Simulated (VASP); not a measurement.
# W in VASP: single point with PBEsol

Aim: the single point of W with PBEsol.

Program: VASP 6.6.1. These are calculated values, not measurements. Logs are shortened: lines on timing, memory, paths and dates and some standing lists are left out, and cuts for length are marked.

### Step 1. The cell of the first run

The cell holds a slab with vacuum, 14 atoms: a = 2.827 Å, b = 6.925 Å, c = 25.609 Å, α = 90.00°, β = 90.00°, γ = 90.00°.

### Step 2. Single point, PBEsol

Input file INCAR:

```
SYSTEM = W
PREC = Accurate
ENCUT = 520
EDIFF = 1E-6
ISMEAR = 0
SIGMA = 0.1
LREAL = .FALSE.
LASPH = .TRUE.
NELM = 80
ALGO = Normal
ISIF = 2
LWAVE = .FALSE.
LCHARG = .FALSE.
LDIPOL = .TRUE.
IDIPOL = 3
DIPOL = 0.5 0.5 0.500
GGA = PS
NBANDS = 111
KPAR = 4
```

Input file KPOINTS:

```
regular mesh
0
G
  12 5 1
  0 0 0
```

Input file POSCAR:

```
W
1.0
    2.8270069245      0.0000000000      0.0000000000
    0.0000000000      6.9247244644      0.0000000000
    0.0000000000      0.0000000000     25.6091258576
W
14
Direct
    0.5000000000      0.6666666667      0.2928643501
    0.0000000000      0.3333333333      0.3247313731
    0.5000000000      0.0000000000      0.3565983962
    0.0000000000      0.6666666667      0.3884654193
    0.5000000000      0.3333333333      0.4203324423
    0.0000000000      0.0000000000      0.4521994654
    0.5000000000      0.6666666667      0.4840664885
    0.0000000000      0.3333333333      0.5159335115
    0.5000000000      0.0000000000      0.5478005346
    0.0000000000      0.6666666667      0.5796675577
    0.5000000000      0.3333333333      0.6115345807
    0.0000000000      0.0000000000      0.6434016038
    0.5000000000      0.6666666667      0.6752686269
    0.0000000000      0.3333333333      0.7071356499
```

Potentials or basis: VASP PAW PBE potentials, release 64 (W_sv).

Launch:

```
$ cat potpaw_PBE.64/W_sv/POTCAR > POTCAR
$ mpirun -np 4 vasp_std > vasp.out
```

OUTCAR:

```text
SYSTEM = W
   PREC = Accurate
   ENCUT = 520
   EDIFF = 1E-6
   ISMEAR = 0
   LREAL = .FALSE.
   LASPH = .TRUE.
   NELM = 80
   ISIF = 2
   GGA = PS

 ion  position               nearest neighbor table
   1  0.500  0.667  0.293-   3 2.83   2 2.83   2 2.83   4 2.83   4 2.83
   2  0.000  0.333  0.325-   1 2.83   1 2.83   5 2.83   5 2.83   3 2.83   3 2.83   4 2.83
   3  0.500  0.000  0.357-   1 2.83   5 2.83   6 2.83   6 2.83   4 2.83   2 2.83   4 2.83   2 2.83

   4  0.000  0.667  0.388-   6 2.83   5 2.83   5 2.83   7 2.83   1 2.83   1 2.83   7 2.83   3 2.83
                             3 2.83   2 2.83
   5  0.500  0.333  0.420-   3 2.83   4 2.83   4 2.83   8 2.83   2 2.83   2 2.83   8 2.83   6 2.83
                             6 2.83   7 2.83
   6  0.000  0.000  0.452-   4 2.83   8 2.83   3 2.83   9 2.83   3 2.83   9 2.83   5 2.83   5 2.83
                             7 2.83   7 2.83
   7  0.500  0.667  0.484-   9 2.83   8 2.83   8 2.83  10 2.83   4 2.83   4 2.83  10 2.83   6 2.83
                             6 2.83   5 2.83
   8  0.000  0.333  0.516-   6 2.83   7 2.83   7 2.83  11 2.83   5 2.83   5 2.83  11 2.83   9 2.83
                             9 2.83  10 2.83
   9  0.500  0.000  0.548-   7 2.83  11 2.83   6 2.83  12 2.83   6 2.83  12 2.83   8 2.83   8 2.83
                            10 2.83  10 2.83
  10  0.000  0.667  0.580-  12 2.83  11 2.83  11 2.83  13 2.83   7 2.83   7 2.83  13 2.83   9 2.83
                             9 2.83   8 2.83
  11  0.500  0.333  0.612-   9 2.83  10 2.83  10 2.83  14 2.83   8 2.83   8 2.83  14 2.83  12 2.83
                            12 2.83  13 2.83
  12  0.000  0.000  0.643-  10 2.83  14 2.83   9 2.83   9 2.83  11 2.83  13 2.83  11 2.83  13 2.83

  13  0.500  0.667  0.675-  14 2.83  14 2.83  10 2.83  10 2.83  12 2.83  12 2.83  11 2.83
  14  0.000  0.333  0.707-  12 2.83  13 2.83  13 2.83  11 2.83  11 2.83

  LATTYP: Found a simple orthorhombic cell.
 ALAT       =     2.8270069245
 B/A-ratio  =     2.4494897428
 C/A-ratio  =     9.0587418218

  Lattice vectors:

 A1 = (   2.8270069245,   0.0000000000,   0.0000000000)
 A2 = (   0.0000000000,   6.9247244644,   0.0000000000)
 A3 = (   0.0000000000,   0.0000000000,  25.6091258576)

Analysis of symmetry for initial positions (statically):
=====================================================================
 Subroutine PRICEL returns:
 Original cell was already a primitive cell.

 Routine SETGRP: Setting up the symmetry group for a
 simple orthorhombic supercell.

 Subroutine GETGRP returns: Found  4 space group operations
 (whereof  2 operations were pure point group operations)
 out of a pool of  8 trial point group operations.

The static configuration has the point symmetry C_1h.
 The point group associated with its full space group is C_2h.

Analysis of symmetry for dynamics (positions and initial velocities):
=====================================================================
 Subroutine PRICEL returns:
 Original cell was already a primitive cell.

 Routine SETGRP: Setting up the symmetry group for a
 simple orthorhombic supercell.

 Subroutine GETGRP returns: Found  4 space group operations
 (whereof  2 operations were pure point group operations)
 out of a pool of  8 trial point group operations.

The dynamic configuration has the point symmetry C_1h.
 The point group associated with its full space group is C_2h.

 Subroutine INISYM returns: Found  4 space group operations
 (whereof  2 operations are pure point group operations),
 and found     1 'primitive' translations

----------------------------------------------------------------------------------------

                                     Primitive cell

  volume of cell :     501.3305

  direct lattice vectors                    reciprocal lattice vectors
     2.827006925  0.000000000  0.000000000     0.353731005  0.000000000  0.000000000
     0.000000000  6.924724464  0.000000000     0.000000000  0.144410078  0.000000000
     0.000000000  0.000000000 25.609125858     0.000000000  0.000000000  0.039048580

  length of vectors
     2.827006925  6.924724464 25.609125858     0.353731005  0.144410078  0.039048580

  position of ions in fractional coordinates (direct lattice)
[... 49 lines left out ...]

  Shift w.r.t. Gamma in fractional coordinates (k-lattice)
     0.000000000  0.000000000  0.000000000

 Subroutine IBZKPT returns following result:
 ===========================================

 Found     21 irreducible k-points:

 Following reciprocal coordinates:
            Coordinates               Weight
  0.000000  0.000000  0.000000      1.000000
  0.083333  0.000000  0.000000      2.000000
  0.166667  0.000000  0.000000      2.000000
  0.250000  0.000000  0.000000      2.000000
  0.333333  0.000000  0.000000      2.000000
  0.416667  0.000000  0.000000      2.000000
[... 13 lines left out ...]
  0.416667  0.400000  0.000000      4.000000
  0.500000  0.400000  0.000000      2.000000
   k-points           NKPTS =     21   k-points in BZ     NKDIM =     21   number of bands    NBANDS=    111
   number of dos      NEDOS =    301   number of ions     NIONS =     14
   total plane-waves  NPLWV = 248832
   dimension x,y,z NGX =    24 NGY =   54 NGZ =  192
   dimension x,y,z NGXF=    48 NGYF=  108 NGZF=  384
   ions per type =              14
   NGX,Y,Z   is equivalent  to a cutoff of  14.11, 12.96, 12.46 a.u.
   NGXF,Y,Z  is equivalent  to a cutoff of  28.23, 25.93, 24.93 a.u.
 SYSTEM =  W
   PREC   = accura    normal or accurate (medium, high low for compatibility)
   ISTART =      0    job   : 0-new  1-cont  2-samecut
   ICHARG =      2    charge: 1-file 2-atom 10-const
   ISPIN  =      1    spin polarized calculation?
   LNONCOLLINEAR =      F non collinear calculations
   LSORBIT =      F    spin-orbit coupling
   LASPH  =      T    aspherical Exc in radial PAW
   ENCUT  =  520.0 eV  38.22 Ry    6.18 a.u.   5.26 12.88 47.62*2*pi/ulx,y,z
   NELM   =     80;   NELMIN=  2; NELMDL= -5     # of ELM steps
   EDIFF  = 0.1E-05   stopping-criterion for ELM
   LREAL  =      F    real-space projection
   EDIFFG = 0.1E-04   stopping-criterion for IOM
   NSW    =      0    number of steps for IOM
   IBRION =     -1    ionic relax: 0-MD 1-quasi-New 2-CG
   NFREE  =      0    steps in history (QN), initial steepest desc. (CG)
   ISIF   =      2    stress and relaxation
   ISYM   =      2    0-nonsym 1-usesym 2-fastsym
   POTIM  = 0.5000    time-step for ionic-motion
   TEBEG  =    0.0;   TEEND  =   0.0 temperature during run
   PSTRESS=    0.0 pullay stress
   NELECT =     196.0000    total number of electrons
   NUPDOWN=      -1.0000    fix difference up-down
   EMIN   =  10.00;   EMAX   =-10.00  energy-range for DOS
   EFERMI =   0.00;   METHOD = LEGACY
   ISMEAR =     0;   SIGMA  =   0.10  broadening in eV -4-tet -1-fermi 0-gaus
   EFERMI_NEDOS =   21; number of points for ismear=-14 and -15
   IALGO  =     38    algorithm
   IMIX   =      4    mixing-type and parameters
     AMIX     =   0.40;   BMIX     =  1.00
     AMIX_MAG =   1.60;   BMIX_MAG =  1.00
  volume/ion in A,a.u.               =      35.81       241.65
  Fermi-wavevector in a.u.,A,eV,Ry     =   1.197068  2.262130 19.496764  1.432972
  Thomas-Fermi vector in A             =   2.332992
   LORBIT       =      0    0 simple, 1 ext, 2 COOP (PROOUT), +10 PAW based schemes
   GGA     = PS    functional components
   LHFCALC =     F    Hartree Fock is set to
   AEXX    =    0.0000 exact exchange contribution
   IVDW    =     0    specifies the selected vdW correction
   LEPSILON=     F    determine dielectric tensor
   LRPA    =     F    only Hartree local field effects (RPA)
 non-spin polarized calculation
 Gauss-broadening in eV      SIGMA  =   0.10
  energy-cutoff  :      520.00
  volume of cell :      501.33
 maximum number of plane-waves:     13532
 NGX is ok and might be reduce to    24

 dipolmoment           0.000000      0.000000     -0.000000 electrons x Angstroem

 number of electron     196.0000029 magnetization

 dipolmoment           0.000000      0.000000      0.000000 electrons x Angstroem

 Free energy of the ion-electron system (eV)
  ---------------------------------------------------
  ext. energy  EPLUGINS =         0.00000000
  ---------------------------------------------------
  free energy    TOTEN  =      -177.67859288 eV

  energy without entropy =     -177.59365630  energy(sigma->0) =     -177.63612459

 E-fermi :   2.4182     XC(G=0):  -7.0382

 val. band max:        2.4066429430   @ k =   0.0833   0.0000   0.0000
 cond. band min:       2.4252141356   @ k =   0.2500   0.0000   0.0000
 fundamental gap:      0.0185711925
 Fermi energy:         2.4182343780

 k-point     1 :       0.0000    0.0000    0.0000
  band No.  band energies     occupation
      1     -71.4634      2.00000
      2     -71.4634      2.00000
      3     -71.2947      2.00000
      4     -71.2940      2.00000
      5     -71.2460      2.00000
      6     -71.2447      2.00000
[... 2362 lines left out ...]
    109       4.5675      0.00000
    110       4.5675      0.00000
 [bands above 110 left out]

------------------------ aborting loop because EDIFF is reached ----------------------------------------

 vacuum level on the upper side and lower side of the slab       (xc-potential included)        -0.118        -0.118

  FORCE on cell =-STRESS in cart. coord.  units (eV):
  Direction    XX          YY          ZZ          XY          YZ          ZX
  --------------------------------------------------------------------------------------
  -------------------------------------------------------------------------------------
  Total      -21.3247553    -15.9367834     -5.1540183      0.0000000     -0.0318265      0.0000000
  in kB      -68.1507303    -50.9315775    -16.4714722      0.0000000     -0.1017126      0.0000000
  external PRESSURE =     -45.1845933 kB  Pullay stress =       0.0000000 kB

 VOLUME and BASIS-vectors are now :
 -----------------------------------------------------------------------------
  energy-cutoff  :      520.00
  volume of cell :      501.33
      direct lattice vectors                 reciprocal lattice vectors
     2.827006925  0.000000000  0.000000000     0.353731005  0.000000000  0.000000000
     0.000000000  6.924724464  0.000000000     0.000000000  0.144410078  0.000000000
     0.000000000  0.000000000 25.609125858     0.000000000  0.000000000  0.039048580

 POSITION                                       TOTAL-FORCE (eV/Angst)
 -----------------------------------------------------------------------------------
      1.41350      4.61648      7.50000         0.000000     -0.199224      1.624690
      0.00000      2.30824      8.31609         0.000000      0.329948      0.032725
      1.41350      0.00000      9.13217         0.000000      0.038893     -1.315946
      0.00000      4.61648      9.94826         0.000000     -0.077675     -0.468593
      1.41350      2.30824     10.76435         0.000000     -0.232612     -0.227950
      0.00000      0.00000     11.58043         0.000000      0.061627      0.278370
      1.41350      4.61648     12.39652         0.000000      0.172659      0.058927
      0.00000      2.30824     13.21261         0.000000     -0.172659     -0.058927
      1.41350      0.00000     14.02869         0.000000     -0.061627     -0.278370
      0.00000      4.61648     14.84478         0.000000      0.232612      0.227950
      1.41350      2.30824     15.66087         0.000000      0.077675      0.468593
      0.00000      0.00000     16.47695         0.000000     -0.038893      1.315946
      1.41350      4.61648     17.29304         0.000000     -0.329948     -0.032725
      0.00000      2.30824     18.10913         0.000000      0.199224     -1.624690
 -----------------------------------------------------------------------------------
    total drift:                                0.000000      0.000000      0.000000

  FREE ENERGIE OF THE ION-ELECTRON SYSTEM (eV)
  ---------------------------------------------------
  free  energy   TOTEN  =      -177.6785928757 eV

  energy  without entropy=     -177.5936563042  energy(sigma->0) =     -177.63612459

 vacuum level on the upper side and lower side of the slab         6.743         6.743
```

It took 25 min on 4 MPI ranks of Intel Xeon Platinum 8259CL at 2.50GHz (Skylake/Cascade Lake), shared host; peak memory 1.1 GiB.

What came out:

```yaml
Free_energy: -177.6786 eV
Largest_force: 1.637 eV/Å
Band_gap_on_the_k_mesh: zero (bands 98 and 99 overlap by 0.41 eV)
```

Forces in eV/Å, atoms in the order of the input:
```
W    0.000 -0.199  1.625
W    0.000  0.330  0.033
W    0.000  0.039 -1.316
W    0.000 -0.078 -0.469
W    0.000 -0.233 -0.228
W    0.000  0.062  0.278
W    0.000  0.173  0.059
W    0.000 -0.173 -0.059
W    0.000 -0.062 -0.278
W    0.000  0.233  0.228
W    0.000  0.078  0.469
W    0.000 -0.039  1.316
W    0.000 -0.330 -0.033
W    0.000  0.199 -1.625
```

Caveat: the PAW data sets were made with another functional, which shifts forces and pressure a little; spin-orbit coupling is left out, which moves the levels of the heavy elements.
